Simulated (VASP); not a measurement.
# Ti7SiO15 (a cell with a defect) in VASP: single point with PBE

Aim: the single point of Ti7SiO15 (a cell with a defect) with PBE.

Program: VASP 6.6.1. These are calculated values, not measurements. Logs are shortened: lines on timing, memory, paths and dates and some standing lists are left out, and cuts for length are marked.

### 1 The cell of the first run

The cell holds a defect, 23 atoms: a = 6.567 Å, b = 6.567 Å, c = 5.927 Å, α = 90.00°, β = 90.00°, γ = 90.00°.

### 2 Single point, PBE

INCAR reads:

```
SYSTEM = Ti7SiO15
PREC     = Accurate       ! precision mode
ENCUT    = 1000           ! plane-wave cutoff, eV
EDIFF    = 1E-6           ! SCF threshold, eV
ISMEAR   = -1             ! smearing method
SIGMA    = 0.01           ! smearing width, eV
LREAL    = Auto         
LASPH    = .True.         ! aspherical terms in the spheres
NELM     = 120            ! most SCF steps
ALGO     = Normal         ! electronic algorithm
ISIF     = 2              ! what is computed and relaxed
LWAVE    = .False.        ! write WAVECAR
LCHARG   = .False.        ! write CHGCAR
GGA      = PE             ! functional
NBANDS   = 106            ! bands
GGA_COMPAT= .False.
```

KPOINTS reads:

```
Automatic mesh
0
Gamma
  1 1 1
  0 0 0
```

POSCAR reads:

```
Ti7SiO15
1.0
    4.6435389800      4.6435389800      0.0000000000
   -4.6435389800      4.6435389800      0.0000000000
    0.0000000000      0.0000000000      5.9273749100
Ti Si O
7 1 15
Direct
   -0.0003042557      0.5096154378      0.0447753305
    0.5020867017     -0.0089690081      0.0180365285
    0.0000524180      0.0050882297      0.2888391229
    0.0113063698      0.5085473471      0.5420068201
    0.4953952009     -0.0411524155      0.5222900666
   -0.0021312106      0.0124832502      0.7889755318
    0.5088545642      0.4468030479      0.7461449684
    0.5108148983      0.4971162166      0.2528752951
    0.2011647119      0.5100133221      0.2493107784
    0.7036607256     -0.0065965499      0.2242605495
   -0.0008491679      0.2138648701     -0.0111271590
   -0.0034790271      0.8042913528     -0.0201182903
    0.4991611089      0.3167472812      0.0252371921
    0.2962311883     -0.0085934841      0.2238755336
    0.7865818685      0.5098632750      0.2412080276
    0.2104872835      0.5122593858      0.7493422283
    0.6953473291      0.0061159304      0.7328596522
    0.0021058232      0.2116010351      0.4868799856
    0.5019882269      0.6890083412      0.4605574145
   -0.0004141806      0.8033739268      0.4892903290
    0.4991010239      0.3122176039      0.4690463620
    0.2992262338      0.0020367391      0.7336634327
    0.7924218809      0.5060034691      0.7367527392
```

Potentials or basis: VASP PAW PBE potentials, release 64 (Ti_sv, Si, O_h).

Command:

```sh
$ cat potpaw_PBE.64/Ti_sv/POTCAR potpaw_PBE.64/Si/POTCAR potpaw_PBE.64/O_h/POTCAR > POTCAR
$ mpirun -np 1 vasp_gam > vasp.out
```

OUTCAR:

```text
SYSTEM = Ti7SiO15
   PREC = Accurate
   ENCUT = 1000
   EDIFF = 1E-6
   ISMEAR = -1
   LREAL = Auto
   LASPH = .True.
   NELM = 120
   ISIF = 2
   GGA = PE

 ion  position               nearest neighbor table
   1  1.000  0.510  0.045-   9 1.79  15 1.82  11 1.97  12 1.97
   2  0.502  0.991  0.018-  10 1.80  14 1.82  17 2.12  13 2.14  22 2.15
   3  0.000  0.005  0.289-  20 1.78  18 1.79  14 1.98  10 1.99
   4  0.011  0.509  0.542-  16 1.79  23 1.84  20 1.96  18 1.98   9 2.14
   5  0.495  0.959  0.522-  19 1.81  22 1.82  17 1.84  14 2.21
   6  0.998  0.012  0.789-  12 1.77  11 1.78  22 2.01  17 2.01  18 2.22
   7  0.509  0.447  0.746-  13 1.86  21 1.87  23 1.90  16 2.01   8 2.94   8 3.02
   8  0.511  0.497  0.253-  19 1.76  21 1.77  13 1.80  15 1.81   9 2.04   7 2.94   7 3.02
   9  0.201  0.510  0.249-   1 1.79   8 2.04   4 2.14
  10  0.704  0.993  0.224-   2 1.80   3 1.99
  11  0.999  0.214  0.989-   6 1.78   1 1.97
  12  0.997  0.804  0.980-   6 1.77   1 1.97
  13  0.499  0.317  0.025-   8 1.80   7 1.86   2 2.14
  14  0.296  0.991  0.224-   2 1.82   3 1.98   5 2.21
  15  0.787  0.510  0.241-   8 1.81   1 1.82
  16  0.210  0.512  0.749-   4 1.79   7 2.01
  17  0.695  0.006  0.733-   5 1.84   6 2.01   2 2.12
  18  0.002  0.212  0.487-   3 1.79   4 1.98   6 2.22
  19  0.502  0.689  0.461-   8 1.76   5 1.81
  20  1.000  0.803  0.489-   3 1.78   4 1.96
  21  0.499  0.312  0.469-   8 1.77   7 1.87
  22  0.299  0.002  0.734-   5 1.82   6 2.01   2 2.15
  23  0.792  0.506  0.737-   4 1.84   7 1.90

  LATTYP: Found a simple tetragonal cell.
 ALAT       =     6.5669558029
 C/A-ratio  =     0.9026061828

  Lattice vectors:

 A1 = (   4.6435389800,   4.6435389800,   0.0000000000)
 A2 = (  -4.6435389800,   4.6435389800,   0.0000000000)
 A3 = (   0.0000000000,   0.0000000000,   5.9273749100)

Analysis of symmetry for initial positions (statically):
=====================================================================
 Subroutine PRICEL returns:
 Original cell was already a primitive cell.

 Routine SETGRP: Setting up the symmetry group for a
 simple tetragonal supercell.

 Subroutine GETGRP returns: Found  1 space group operations
 (whereof  1 operations were pure point group operations)
 out of a pool of 16 trial point group operations.

The static configuration has the point symmetry C_1 .

Analysis of symmetry for dynamics (positions and initial velocities):
=====================================================================
 Subroutine PRICEL returns:
 Original cell was already a primitive cell.
[... 131 lines left out ...]
   NFREE  =      0    steps in history (QN), initial steepest desc. (CG)
   ISIF   =      2    stress and relaxation
   ISYM   =      2    0-nonsym 1-usesym 2-fastsym
   POTIM  = 0.5000    time-step for ionic-motion
   TEBEG  =    0.0;   TEEND  =   0.0 temperature during run
   PSTRESS=    0.0 pullay stress
   NELECT =     178.0000    total number of electrons
   NUPDOWN=      -1.0000    fix difference up-down
   EMIN   =  10.00;   EMAX   =-10.00  energy-range for DOS
   EFERMI =   0.00;   METHOD = LEGACY
   ISMEAR =    -1;   SIGMA  =   0.01  broadening in eV -4-tet -1-fermi 0-gaus
   EFERMI_NEDOS =   21; number of points for ismear=-14 and -15
   IALGO  =     38    algorithm
   IMIX   =      4    mixing-type and parameters
     AMIX     =   0.40;   BMIX     =  1.00
     AMIX_MAG =   1.60;   BMIX_MAG =  1.00
  volume/ion in A,a.u.               =      11.11        75.00
  Fermi-wavevector in a.u.,A,eV,Ry     =   1.451058  2.742101 28.647992  2.105568
  Thomas-Fermi vector in A             =   2.568598
   LORBIT       =      0    0 simple, 1 ext, 2 COOP (PROOUT), +10 PAW based schemes
   GGA     = PE    functional components
   LHFCALC =     F    Hartree Fock is set to
   AEXX    =    0.0000 exact exchange contribution
   IVDW    =     0    specifies the selected vdW correction
   LEPSILON=     F    determine dielectric tensor
   LRPA    =     F    only Hartree local field effects (RPA)
 non-spin polarized calculation
  energy-cutoff  :     1000.00
  volume of cell :      255.62
 maximum number of plane-waves:      9178
 NGX is ok and might be reduce to    70
   NGX = 33   NGY = 33   NGZ = 31

 number of electron     178.0000001 magnetization

 Free energy of the ion-electron system (eV)
  ---------------------------------------------------
  ext. energy  EPLUGINS =         0.00000000
  ---------------------------------------------------
  free energy    TOTEN  =      -199.73011077 eV

  energy without entropy =     -199.73011077  energy(sigma->0) =     -199.73011077

 E-fermi :   6.7304     XC(G=0): -11.0102

 val. band max:        6.3661318568   @ k =   0.0000   0.0000   0.0000
 cond. band min:       7.2082472744   @ k =   0.0000   0.0000   0.0000
 fundamental gap:      0.8421154176
 Fermi energy:         6.7303996719

 k-point     1 :       0.0000    0.0000    0.0000
  band No.  band energies     occupation
      1     -51.9698      2.00000
      2     -51.8960      2.00000
      3     -51.8341      2.00000
      4     -51.7620      2.00000
      5     -51.7546      2.00000
      6     -51.7111      2.00000
[... 93 lines left out ...]
    100       8.2000      0.00000
    101       8.2634      0.00000
 [bands above 101 left out]

------------------------ aborting loop because EDIFF is reached ----------------------------------------

  FORCE on cell =-STRESS in cart. coord.  units (eV):
  Direction    XX          YY          ZZ          XY          YZ          ZX
  --------------------------------------------------------------------------------------
  -------------------------------------------------------------------------------------
  Total        1.3390324      1.1036529      3.8118503     -2.0692854      1.5532822     -0.1993086
  in kB        8.3928816      6.9175532     23.8921830    -12.9700123      9.7357713     -1.2492403
  external PRESSURE =      13.0675393 kB  Pullay stress =       0.0000000 kB

 VOLUME and BASIS-vectors are now :
 -----------------------------------------------------------------------------
  energy-cutoff  :     1000.00
  volume of cell :      255.62
      direct lattice vectors                 reciprocal lattice vectors
     4.643538980  4.643538980  0.000000000     0.107676495  0.107676495  0.000000000
    -4.643538980  4.643538980  0.000000000    -0.107676495  0.107676495  0.000000000
     0.000000000  0.000000000  5.927374910     0.000000000  0.000000000  0.168708748

 POSITION                                       TOTAL-FORCE (eV/Angst)
 -----------------------------------------------------------------------------------
      2.27571      7.00855      0.26540        -0.022669     -0.012425     -0.047616
     -2.27043      6.93335      0.10691         0.002403     -0.042003     -0.084857
     -0.02338      0.02387      1.71206        -0.011235      0.019213     -0.076492
     -2.30896      2.41396      3.21268        -0.018742     -0.021044     -0.078003
     -2.15206      6.75283      3.09581        -0.040330      0.029860     -0.054507
      4.57568      4.69161      4.67655         0.011922     -0.011030     -0.094434
[... 15 lines left out ...]
      1.38001      1.39893      4.34870        -0.023520     -0.016573      0.029704
      1.33000      6.02929      4.36701        -0.001414      0.011841      0.031433
 -----------------------------------------------------------------------------------
    total drift:                               -0.023605     -0.008081     -0.010603

  FREE ENERGIE OF THE ION-ELECTRON SYSTEM (eV)
  ---------------------------------------------------
  free  energy   TOTEN  =      -199.7301107708 eV

  energy  without entropy=     -199.7301107708  energy(sigma->0) =     -199.73011077
```

OSZICAR:

```text
N       E                     dE             d eps       ncg     rms          rms(c)
DAV:   1     0.454939806002E+04    0.45494E+04   -0.14583E+05   212   0.333E+03
DAV:   2     0.104244760029E+04   -0.35070E+04   -0.34152E+04   228   0.918E+02
DAV:   3    -0.252134843626E+01   -0.10450E+04   -0.96595E+03   302   0.356E+02
[... 12 lines left out ...]
DAV:  16    -0.199730121307E+03    0.29970E-04   -0.12455E-03   312   0.149E-01    0.573E-02
DAV:  17    -0.199730110238E+03    0.11070E-04   -0.23586E-04   312   0.758E-02    0.300E-02
DAV:  18    -0.199730109955E+03    0.28259E-06   -0.11766E-04   336   0.448E-02    0.112E-02
DAV:  19    -0.199730111042E+03   -0.10874E-05   -0.22962E-05   296   0.228E-02    0.105E-02
DAV:  20    -0.199730110771E+03    0.27143E-06   -0.62387E-06   248   0.132E-02
   1 F= -.19973011E+03 E0= -.19973011E+03  d E =-.164509E-15
```

stdout:

```text
POSCAR found type information on POSCAR TiSiO
 POSCAR found :  3 types and      23 ions
 scaLAPACK will be used
 LDA part: xc-table for (Slater+PW92), standard interpolation
 POSCAR, INCAR and KPOINTS ok, starting setup
 FFT: planning ... GRIDC
 FFT: planning ... GRID_SOFT
 FFT: planning ... GRID
 WAVECAR not read
 entering main loop
```

Wall time 3.7 min (1 thread of Intel Xeon Platinum 8259CL at 2.50GHz (Skylake/Cascade Lake), shared host); peak memory 0.61 GiB.

Results:

```
Free energy   : -199.7301 eV
Pressure      : 1.3 GPa
Largest force : 0.096 eV/Å
```

Forces on the atoms (eV/Å):
```
Ti  -0.023 -0.012 -0.048
Ti   0.002 -0.042 -0.085
Ti  -0.011  0.019 -0.076
Ti  -0.019 -0.021 -0.078
Ti  -0.040  0.030 -0.055
Ti   0.012 -0.011 -0.094
Ti  -0.037  0.030 -0.012
Si  -0.006  0.006  0.010
O    0.039  0.042  0.038
O    0.026  0.027  0.047
O   -0.020  0.022  0.051
O    0.022 -0.023  0.046
O    0.017 -0.022  0.046
O   -0.017 -0.018  0.033
O   -0.016 -0.011  0.030
O    0.014  0.029  0.055
O    0.019  0.029  0.024
O   -0.014  0.015  0.032
O    0.036 -0.037 -0.009
O    0.011 -0.012  0.037
O    0.029 -0.034 -0.055
O   -0.024 -0.017  0.030
O   -0.001  0.012  0.031
```

Stress tensor (GPa, compression positive):
```
 0.84 -1.30 -0.12
-1.30  0.69  0.97
-0.12  0.97  2.39
```

Levels at points of the mesh, in eV from the Fermi level:
```
           k point  band 85  band 86  band 87  band 88  band 89  band 90  band 91  band 92  band 93  band 94
(0.00, 0.00, 0.00)    -2.97    -2.78    -2.68    -2.23    -0.36     0.48     0.69     0.74     0.83     0.93
```

Caveat: the k points lie up to 1.06 Å⁻¹ apart, too coarse for converged energies, forces and pressures.
